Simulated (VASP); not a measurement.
Set up this calculation in VASP 6.6.1, as the native input.

| Property | Result |
| --- | --- |
| Task | single point |
| Functional | PBEsol |
| Potentials or basis | VASP PAW PBE potentials, release 64 (Ti_sv, O) |
| Cutoff | 520 eV |
| k mesh | 12 × 12 × 12 |
| Occupations | gaussian, width 0.05 eV |
| Spin | no spin polarisation |
| Dipole correction | no |
| Further INCAR settings | ALGO = Normal; EDIFF = 1e-06; NBANDS = 59 |

The structure of Ti3O2 lies in POSCAR:

```
Ti3O2
1.0
    2.5510662900      1.4728588100      4.9537952100
   -2.5510662900      1.4728588100      4.9537952100
    0.0000000000     -2.9457176200      4.9537952100
Ti O
6 4
Direct
    0.4191999400      0.0808000600      0.7500000000
    0.0808000600      0.7500000000      0.4191999400
    0.7500000000      0.4191999400      0.0808000600
    0.2500000000      0.5808000600      0.9191999400
    0.9191999400      0.2500000000      0.5808000600
    0.5808000600      0.9191999400      0.2500000000
    0.3374609500      0.3374609500      0.3374609500
    0.1625390500      0.1625390500      0.1625390500
    0.8374609500      0.8374609500      0.8374609500
    0.6625390500      0.6625390500      0.6625390500
```

The input as run:

INCAR

```
ALGO = Normal ; EDIFF = 1E-6
ENCUT = 520 ; GGA = PS
ISIF = 2 ; ISMEAR = 0
KPAR = 4 ; LASPH = T
LCHARG = F ; LREAL = F
LWAVE = F ; NBANDS = 59
NELM = 60 ; PREC = Accurate
SIGMA = 0.05
```

KPOINTS

```
k-points
0
Gamma
  12 12 12
```

Potentials or basis: VASP PAW PBE potentials, release 64 (Ti_sv, O).

The run is started by

```console
$ cat potpaw_PBE.64/Ti_sv/POTCAR potpaw_PBE.64/O/POTCAR > POTCAR
$ mpirun -np 4 vasp_std > vasp.out
```

Results of the run:

```json
{
  "Pressure": "-5.2 GPa",
  "Largest force": "0.152 eV/Å",
  "Band gap on the k mesh": "zero (bands 48 and 49 overlap by 0.39 eV)"
}
```

Caveat: the cell stands under tension; the PAW data sets were made with another functional, which shifts forces and pressure a little.

Wall time 7.8 min on 4 MPI ranks on Intel(R) Xeon(R) Platinum 8175M CPU @ 2.50GHz (Skylake/Cascade Lake), with other jobs on the host, peak memory 0.95 GiB a rank.
